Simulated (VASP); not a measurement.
A run of VASP 6.6.1 is set up as follows.

File INCAR:

```
SYSTEM = SnAs2
PREC     = Accurate       ! precision mode
ENCUT    = 600            ! plane-wave cutoff, eV
EDIFF    = 1E-6           ! SCF threshold, eV
ISMEAR   = 0              ! smearing method
SIGMA    = 0.1            ! smearing width, eV
LREAL    = .FALSE.        ! projectors in reciprocal space
LASPH    = .TRUE.         ! aspherical terms in the spheres
NELM     = 60             ! most SCF steps
ALGO     = Normal         ! electronic algorithm
ISIF     = 3              ! what is computed and relaxed
LWAVE    = .FALSE.        ! write WAVECAR
LCHARG   = .FALSE.        ! write CHGCAR
GGA      = PE             ! functional
IBRION   = 2              ! ionic algorithm
NSW      = 100            ! ionic steps
EDIFFG   = -0.01          ! ionic threshold
```

KPOINTS

```
regular mesh
0
G
  12 12 12
  0 0 0
```

POSCAR

```
SnAs2
1.0
    0.0000000000      3.3798144699      3.3798144699
    3.3798144699      0.0000000000      3.3798144699
    3.3798144699      3.3798144699      0.0000000000
Sn As
1 2
Direct
    0.0000000000      0.0000000000      0.0000000000
    0.5000000000      0.5000000000      0.5000000000
    0.7500000000      0.7500000000      0.7500000000
```

Potentials or basis: VASP PAW PBE potentials, release 64 (Sn_d, As).

Command:

```console
$ cat potpaw_PBE.64/Sn_d/POTCAR potpaw_PBE.64/As/POTCAR > POTCAR
$ mpirun -np 1 vasp_std > vasp.out
```

(1) Estimate the relaxed cell.

(2) What does it give for the space group after relaxing (to 0.1 Å)?

## Answers

(1) a = 4.766 Å, b = 4.766 Å, c = 4.766 Å, α = 60.00°, β = 60.00°, γ = 60.00°.

(2) F-43m (No. 216).

The PBE cell relaxation behind this (3 atoms in its input) took 2 min of wall time on one MPI rank of Intel Xeon 6975P-C (Granite Rapids). The host was shared, so the time is rough.
